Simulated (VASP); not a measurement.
# B3As4 in VASP: further runs, part 2 of 2

VASP 6.6.1. Earlier steps stand in the parts before.

### Step 4. Single point, r2SCAN

This run uses another cell than the first one, of 15.49 Å³/atom.

The input, POSCAR:

```
B3As4
1.0
    4.7689594832      0.0000000000      0.0000000000
    0.0000000000      4.7689594832      0.0000000000
    0.0000000000      0.0000000000      4.7689594832
B As
3 4
Direct
    0.5000000000      0.0000000000      0.5000000000
    0.0000000000      0.5000000000      0.5000000000
    0.5000000000      0.5000000000      0.0000000000
    0.7524300653      0.7524300653      0.2475699347
    0.2475699347      0.2475699347      0.2475699347
    0.7524300653      0.2475699347      0.7524300653
    0.2475699347      0.7524300653      0.7524300653
```

The input, INCAR.step1:

```
ALGO     = Normal         # electronic algorithm
EDIFF    = 1E-5           # SCF threshold, eV
ENCUT    = 550            # plane-wave cutoff, eV
GGA      = PE             # functional
GGA_COMPAT= F            
ISMEAR   = 0              # smearing method
LASPH    = T              # aspherical terms in the spheres
LCHARG   = F              # write CHGCAR
LREAL    = F              # projectors in reciprocal space
LWAVE    = T              # write WAVECAR
NBANDS   = 24             # bands
NELM     = 120            # most SCF steps
PREC     = Accurate       # precision mode
SIGMA    = 0.1            # smearing width, eV
```

The input, INCAR.step2:

```
ALGO     = Normal         # electronic algorithm
EDIFF    = 1E-6           # SCF threshold, eV
ENCUT    = 550            # plane-wave cutoff, eV
GGA_COMPAT= F            
ISIF     = 2              # what is computed and relaxed
ISMEAR   = 0              # smearing method
ISTART   = 1            
LASPH    = T              # aspherical terms in the spheres
LCHARG   = T              # write CHGCAR
LELF     = T              # ELF
LMIXTAU  = T            
LREAL    = F              # projectors in reciprocal space
LVHAR    = T            
LWAVE    = F              # write WAVECAR
METAGGA  = R2SCAN         # meta-GGA
NBANDS   = 24             # bands
NELM     = 120            # most SCF steps
PREC     = Accurate       # precision mode
SIGMA    = 0.1            # smearing width, eV
```

The input, KPOINTS:

```
k-points
0
Gamma
  6 6 6
```

Potentials or basis: VASP PAW PBE potentials, release 64 (B, As).

The run is started by

```
cat potpaw_PBE.64/B/POTCAR potpaw_PBE.64/As/POTCAR > POTCAR
cp INCAR.step1 INCAR
mpirun -np 1 vasp_std > vasp.out
cp INCAR.step2 INCAR
mpirun -np 1 vasp_std > vasp.out
```

OUTCAR:

```text
EDIFF = 1E-6
   ENCUT = 550
   ISIF = 2
   ISMEAR = 0
   ISTART = 1
   LASPH = T
   LREAL = F
   METAGGA = R2SCAN
   NELM = 120
   PREC = Accurate

 ion  position               nearest neighbor table
   1  0.500  0.000  0.500-   4 2.07   5 2.07   6 2.07   7 2.07
   2  0.000  0.500  0.500-   4 2.07   5 2.07   6 2.07   7 2.07
   3  0.500  0.500  0.000-   4 2.07   5 2.07   6 2.07   7 2.07
   4  0.752  0.752  0.248-   1 2.07   2 2.07   3 2.07
   5  0.248  0.248  0.248-   1 2.07   2 2.07   3 2.07
   6  0.752  0.248  0.752-   1 2.07   2 2.07   3 2.07
   7  0.248  0.752  0.752-   1 2.07   2 2.07   3 2.07

  LATTYP: Found a simple cubic cell.
 ALAT       =     4.7689594832

  Lattice vectors:

 A1 = (   4.7689594832,   0.0000000000,   0.0000000000)
 A2 = (   0.0000000000,   4.7689594832,   0.0000000000)
 A3 = (   0.0000000000,   0.0000000000,   4.7689594832)

Analysis of symmetry for initial positions (statically):
=====================================================================
 Subroutine PRICEL returns:
 Original cell was already a primitive cell.

[... 178 lines left out ...]
 fundamental gap:      0.1238786735
 Fermi energy:         5.2281670386

 k-point     1 :       0.0000    0.0000    0.0000
  band No.  band energies     occupation
      1     -10.3878      2.00000
      2      -5.9986      2.00000
      3      -5.9986      2.00000
      4      -5.9986      2.00000
      5      -3.7632      2.00000
      6      -3.7632      2.00000
[... 529 lines left out ...]
     23      10.8559      0.00000
     24      10.8559      0.00000

------------------------ aborting loop because EDIFF is reached ----------------------------------------

  FORCE on cell =-STRESS in cart. coord.  units (eV):
  Direction    XX          YY          ZZ          XY          YZ          ZX
  --------------------------------------------------------------------------------------
  -------------------------------------------------------------------------------------
  Total       -1.1143792     -1.1143792     -1.1143792      0.0000000      0.0000000     -0.0000000
  in kB      -16.4616236    -16.4616236    -16.4616236      0.0000000      0.0000000     -0.0000000
  external PRESSURE =     -16.4616236 kB  Pullay stress =       0.0000000 kB

 VOLUME and BASIS-vectors are now :
 -----------------------------------------------------------------------------
  energy-cutoff  :      550.00
  volume of cell :      108.46
      direct lattice vectors                 reciprocal lattice vectors
     4.768959483  0.000000000  0.000000000     0.209689347  0.000000000  0.000000000
     0.000000000  4.768959483  0.000000000     0.000000000  0.209689347  0.000000000
     0.000000000  0.000000000  4.768959483     0.000000000  0.000000000  0.209689347

 POSITION                                       TOTAL-FORCE (eV/Angst)
 -----------------------------------------------------------------------------------
      2.38448      0.00000      2.38448         0.000000      0.000000      0.000000
      0.00000      2.38448      2.38448         0.000000      0.000000      0.000000
      2.38448      2.38448      0.00000        -0.000000      0.000000      0.000000
      3.58831      3.58831      1.18065        -0.083379     -0.083379      0.083379
      1.18065      1.18065      1.18065         0.083379      0.083379      0.083379
      3.58831      1.18065      3.58831        -0.083379      0.083379     -0.083379
      1.18065      3.58831      3.58831         0.083379     -0.083379     -0.083379
 -----------------------------------------------------------------------------------
    total drift:                               -0.000000     -0.000000      0.000000

  FREE ENERGIE OF THE ION-ELECTRON SYSTEM (eV)
  ---------------------------------------------------
  free  energy   TOTEN  =       -79.5322675178 eV

  energy  without entropy=      -79.5215536121  energy(sigma->0) =      -79.52691056
```

OUTCAR.step1:

```text
EDIFF = 1E-5
   ENCUT = 550
   GGA = PE
   ISMEAR = 0
[... 773 lines left out ...]
      3.58831      3.58831      1.18065         0.024413      0.024413     -0.024413
      1.18065      1.18065      1.18065        -0.024413     -0.024413     -0.024413
      3.58831      1.18065      3.58831         0.024413     -0.024413      0.024413
      1.18065      3.58831      3.58831        -0.024413      0.024413      0.024413
 -----------------------------------------------------------------------------------
    total drift:                               -0.000000     -0.000000      0.000000

  FREE ENERGIE OF THE ION-ELECTRON SYSTEM (eV)
  ---------------------------------------------------
  free  energy   TOTEN  =       -37.2250521571 eV

  energy  without entropy=      -37.2133665078  energy(sigma->0) =      -37.21920933
```

Run time: 3.5 min. Hardware: 1 thread of Intel Xeon 8481C, shared host; peak memory 0.23 GiB.

What came out:

| Quantity | Value |
| --- | --- |
| Free energy | -79.5323 eV |
| Pressure | -1.6 GPa |
| Largest force | 0.144 eV/Å |
| Band gap on the k mesh | zero (an odd number of electrons rules out a gap without spin polarisation) |

Forces on the atoms (eV/Å):
```
B    0.000  0.000  0.000
B    0.000  0.000  0.000
B    0.000  0.000  0.000
As  -0.083 -0.083  0.083
As   0.083  0.083  0.083
As  -0.083  0.083 -0.083
As   0.083 -0.083 -0.083
```

Caveat: the PAW data sets were made with another functional, which shifts forces and pressure a little; an odd number of electrons without spin polarisation forces a metal; a magnetic or distorted state may lie lower.

### Step 5. Summary

```csv
task,level,cell,k mesh,cutoff (eV),smearing,gap on the mesh (eV),pressure (GPa),largest force (eV/Å)
relaxation of cell and atoms,PBE,"relaxed from a = 4.830 Å, 7 atoms, atomic positions A",4 × 4 × 4,500,gaussian 0.2 eV,none,0.0,-
single point,PBE,"a = 4.774, b = 4.770, c = 4.775 Å, 7 atoms, atomic positions B",4 × 4 × 4,500,gaussian 0.2 eV,none,0.4,0.06
single point,r2SCAN,"a = 4.769 Å, 7 atoms, atomic positions C",6 × 6 × 6,550,gaussian 0.1 eV,none,-1.6,0.14
```

Alike in all rows: potentials or basis VASP PAW PBE potentials, release 64 (B, As); no spin polarisation.

Caveats: an odd number of electrons without spin polarisation forces a metal; a magnetic or distorted state may lie lower; the PAW data sets were made with another functional, which shifts forces and pressure a little (at least some runs).

Total energies depend on the potentials used, so only differences within one code and one set of settings carry meaning.

The gap in the log of VASP goes by the Fermi energy; the results here count the filled bands.